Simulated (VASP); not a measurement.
# GaAs (F-43m) in VASP: single point with PBE

Aim: the single point of GaAs with PBE.

Program: VASP 6.6.1. These are calculated values, not measurements. Logs are shortened: lines on timing, memory, paths and dates and some standing lists are left out, and cuts for length are marked.

## Step 1: The cell of the first run

Symmetry: F-43m, No. 216, cubic system. Conventional cell: a = 5.746 Å, b = 5.746 Å, c = 5.746 Å, α = 90.00°, β = 90.00°, γ = 90.00°. Ga (site symmetry -43m) has 4 As at 2.49 Å within 3.3 Å. Within 3.3 Å of As (site symmetry -43m) lie 4 Ga at 2.49 Å.

## Step 2: Single point, PBE

INCAR

```
SYSTEM = GaAs
ALGO = Normal
EDIFF = 1E-6
ENCUT = 500
GGA = PE
GGA_COMPAT = .FALSE.
ISIF = 2
ISMEAR = 0
LASPH = .TRUE.
LCHARG = .FALSE.
LREAL = .FALSE.
LWAVE = .FALSE.
NBANDS = 16
NELM = 120
PREC = Accurate
SIGMA = 0.02
```

KPOINTS

```
k-points
0
G
  12 12 12
  0 0 0
```

POSCAR

```
GaAs
1.0
    0.0000000000      2.8729561780      2.8729561780
    2.8729561780      0.0000000000      2.8729561780
    2.8729561780      2.8729561780      0.0000000000
Ga As
1 1
Direct
    0.0000000000      0.0000000000      0.0000000000
    0.2500000000      0.2500000000      0.2500000000
```

Potentials or basis: VASP PAW PBE potentials, release 64 (Ga_d, As).

The run is started by

```sh
> cat potpaw_PBE.64/Ga_d/POTCAR potpaw_PBE.64/As/POTCAR > POTCAR
> mpirun -np 1 vasp_std > vasp.out
```

OUTCAR:

```text
SYSTEM = GaAs
   EDIFF = 1E-6
   ENCUT = 500
   GGA = PE
   ISIF = 2
   ISMEAR = 0
   LASPH = .TRUE.
   LREAL = .FALSE.
   NELM = 120
   PREC = Accurate

 ion  position               nearest neighbor table
   1  0.000  0.000  0.000-   2 2.49   2 2.49   2 2.49   2 2.49
   2  0.250  0.250  0.250-   1 2.49   1 2.49   1 2.49   1 2.49

  LATTYP: Found a face centered cubic cell.
 ALAT       =     5.7459123560

  Lattice vectors:

 A1 = (   0.0000000000,   2.8729561780,   2.8729561780)
 A2 = (   2.8729561780,   0.0000000000,   2.8729561780)
 A3 = (   2.8729561780,   2.8729561780,   0.0000000000)

Analysis of symmetry for initial positions (statically):
=====================================================================
 Subroutine PRICEL returns:
 Original cell was already a primitive cell.

 Routine SETGRP: Setting up the symmetry group for a
 face centered cubic supercell.

 Subroutine GETGRP returns: Found 24 space group operations
 (whereof 24 operations were pure point group operations)
 out of a pool of 48 trial point group operations.

The static configuration has the point symmetry T_d .

Analysis of symmetry for dynamics (positions and initial velocities):
=====================================================================
 Subroutine PRICEL returns:
 Original cell was already a primitive cell.

 Routine SETGRP: Setting up the symmetry group for a
 face centered cubic supercell.

 Subroutine GETGRP returns: Found 24 space group operations
 (whereof 24 operations were pure point group operations)
 out of a pool of 48 trial point group operations.

The dynamic configuration has the point symmetry T_d .

 Subroutine INISYM returns: Found 24 space group operations
 (whereof 24 operations are pure point group operations),
 and found     1 'primitive' translations

----------------------------------------------------------------------------------------

                                     Primitive cell

  volume of cell :      47.4261

  direct lattice vectors                    reciprocal lattice vectors
     0.000000000  2.872956178  2.872956178    -0.174036765  0.174036765  0.174036765
     2.872956178  0.000000000  2.872956178     0.174036765 -0.174036765  0.174036765
     2.872956178  2.872956178  0.000000000     0.174036765  0.174036765 -0.174036765

  length of vectors
     4.062973591  4.062973591  4.062973591     0.301440520  0.301440520  0.301440520

  position of ions in fractional coordinates (direct lattice)
[... 79 lines left out ...]
   EDIFF  = 0.1E-05   stopping-criterion for ELM
   LREAL  =      F    real-space projection
   EDIFFG = 0.1E-04   stopping-criterion for IOM
   NSW    =      0    number of steps for IOM
   IBRION =     -1    ionic relax: 0-MD 1-quasi-New 2-CG
   NFREE  =      0    steps in history (QN), initial steepest desc. (CG)
   ISIF   =      2    stress and relaxation
   ISYM   =      2    0-nonsym 1-usesym 2-fastsym
   POTIM  = 0.5000    time-step for ionic-motion
   TEBEG  =    0.0;   TEEND  =   0.0 temperature during run
   PSTRESS=    0.0 pullay stress
   NELECT =      18.0000    total number of electrons
   NUPDOWN=      -1.0000    fix difference up-down
   EMIN   =  10.00;   EMAX   =-10.00  energy-range for DOS
   EFERMI =   0.00;   METHOD = LEGACY
   ISMEAR =     0;   SIGMA  =   0.02  broadening in eV -4-tet -1-fermi 0-gaus
   EFERMI_NEDOS =   21; number of points for ismear=-14 and -15
   IALGO  =     38    algorithm
   IMIX   =      4    mixing-type and parameters
     AMIX     =   0.40;   BMIX     =  1.00
     AMIX_MAG =   1.60;   BMIX_MAG =  1.00
  volume/ion in A,a.u.               =      23.71       160.02
  Fermi-wavevector in a.u.,A,eV,Ry     =   1.185296  2.239884 19.115173  1.404926
  Thomas-Fermi vector in A             =   2.321492
   LORBIT       =      0    0 simple, 1 ext, 2 COOP (PROOUT), +10 PAW based schemes
   GGA     = PE    functional components
   LHFCALC =     F    Hartree Fock is set to
   AEXX    =    0.0000 exact exchange contribution
   IVDW    =     0    specifies the selected vdW correction
   LEPSILON=     F    determine dielectric tensor
   LRPA    =     F    only Hartree local field effects (RPA)
 non-spin polarized calculation
 Gauss-broadening in eV      SIGMA  =   0.02
  energy-cutoff  :      500.00
  volume of cell :       47.43
 maximum number of plane-waves:      1243
 NGX is ok and might be reduce to    30

 number of electron      17.9999987 magnetization

 Free energy of the ion-electron system (eV)
  ---------------------------------------------------
  ext. energy  EPLUGINS =         0.00000000
  ---------------------------------------------------
  free energy    TOTEN  =        -8.27618123 eV

  energy without entropy =       -8.27618123  energy(sigma->0) =       -8.27618123

 E-fermi :   3.5695     XC(G=0):  -9.3718

 val. band max:        3.4865031703   @ k =   0.0000   0.0000   0.0000
 cond. band min:       3.6478292816   @ k =   0.0000   0.0000   0.0000
 fundamental gap:      0.1613261113
 Fermi energy:         3.5694868399

 k-point     1 :       0.0000    0.0000    0.0000
  band No.  band energies     occupation
      1     -11.2387      2.00000
      2     -11.2387      2.00000
      3     -11.2387      2.00000
      4     -11.1707      2.00000
      5     -11.1707      2.00000
      6      -8.9012      2.00000
[... 433 lines left out ...]
      3     -11.2162      2.00000
      4     -11.1712      2.00000
      5     -11.1683      2.00000
      6      -7.1083      2.00000
[... 8 lines left out ...]
     15      13.7013      0.00000
     16      14.4071      0.00000

 [... further k-points ...]

------------------------ aborting loop because EDIFF is reached ----------------------------------------

  FORCE on cell =-STRESS in cart. coord.  units (eV):
  Direction    XX          YY          ZZ          XY          YZ          ZX
  --------------------------------------------------------------------------------------
  -------------------------------------------------------------------------------------
  Total        0.0385012      0.0385012      0.0385012     -0.0000000      0.0000000     -0.0000000
  in kB        1.3006735      1.3006735      1.3006735     -0.0000000      0.0000000     -0.0000000
  external PRESSURE =       1.3006735 kB  Pullay stress =       0.0000000 kB

 VOLUME and BASIS-vectors are now :
 -----------------------------------------------------------------------------
  energy-cutoff  :      500.00
  volume of cell :       47.43
      direct lattice vectors                 reciprocal lattice vectors
     0.000000000  2.872956178  2.872956178    -0.174036765  0.174036765  0.174036765
     2.872956178  0.000000000  2.872956178     0.174036765 -0.174036765  0.174036765
     2.872956178  2.872956178  0.000000000     0.174036765  0.174036765 -0.174036765

 POSITION                                       TOTAL-FORCE (eV/Angst)
 -----------------------------------------------------------------------------------
      0.00000      0.00000      0.00000        -0.000000     -0.000000     -0.000000
      1.43648      1.43648      1.43648         0.000000      0.000000      0.000000
 -----------------------------------------------------------------------------------
    total drift:                                0.000000      0.000000      0.000000

  FREE ENERGIE OF THE ION-ELECTRON SYSTEM (eV)
  ---------------------------------------------------
  free  energy   TOTEN  =        -8.2761812289 eV

  energy  without entropy=       -8.2761812289  energy(sigma->0) =       -8.27618123
```

OSZICAR:

```text
N       E                     dE             d eps       ncg     rms          rms(c)
DAV:   1     0.808959369116E+02    0.80896E+02   -0.87200E+03  2352   0.147E+03
DAV:   2    -0.191274764389E+01   -0.82809E+02   -0.79067E+02  2648   0.301E+02
DAV:   3    -0.832679828170E+01   -0.64141E+01   -0.63948E+01  2888   0.652E+01
DAV:   4    -0.842445380898E+01   -0.97656E-01   -0.97645E-01  2792   0.901E+00
DAV:   5    -0.842577957800E+01   -0.13258E-02   -0.13258E-02  2968   0.947E-01    0.276E+00
DAV:   6    -0.829152760300E+01    0.13425E+00   -0.21045E-01  3504   0.750E+00    0.165E+00
DAV:   7    -0.827478175239E+01    0.16746E-01   -0.57502E-02  2824   0.166E+00    0.554E-01
DAV:   8    -0.827566026091E+01   -0.87851E-03   -0.96952E-03  2784   0.109E+00    0.944E-02
DAV:   9    -0.827606061808E+01   -0.40036E-03   -0.91913E-04  2872   0.369E-01    0.523E-02
DAV:  10    -0.827612758979E+01   -0.66972E-04   -0.68049E-05  3152   0.765E-02    0.284E-02
DAV:  11    -0.827618090859E+01   -0.53319E-04   -0.76688E-05  2584   0.635E-02    0.365E-03
DAV:  12    -0.827618122891E+01   -0.32032E-06   -0.11326E-06  2456   0.142E-02
   1 F= -.82761812E+01 E0= -.82761812E+01  d E =-.206992E-11
```

stdout:

```text
POSCAR found type information on POSCAR GaAs
 POSCAR found :  2 types and       2 ions
 scaLAPACK will be used
 LDA part: xc-table for (Slater+PW92), standard interpolation
 POSCAR, INCAR and KPOINTS ok, starting setup
 FFT: planning ... GRIDC
 FFT: planning ... GRID_SOFT
 FFT: planning ... GRID
 WAVECAR not read
 entering main loop
```

Run time: 72 s. Hardware: 1 thread of Intel Xeon 8481C, shared host; peak memory 0.2 GiB.

What came out:

```
Free energy            : -8.2762 eV
Pressure               : 0.1 GPa
Band gap on the k mesh : 0.16 eV
```

Caveat: semilocal functionals underestimate gaps, and a narrow one can read as zero.
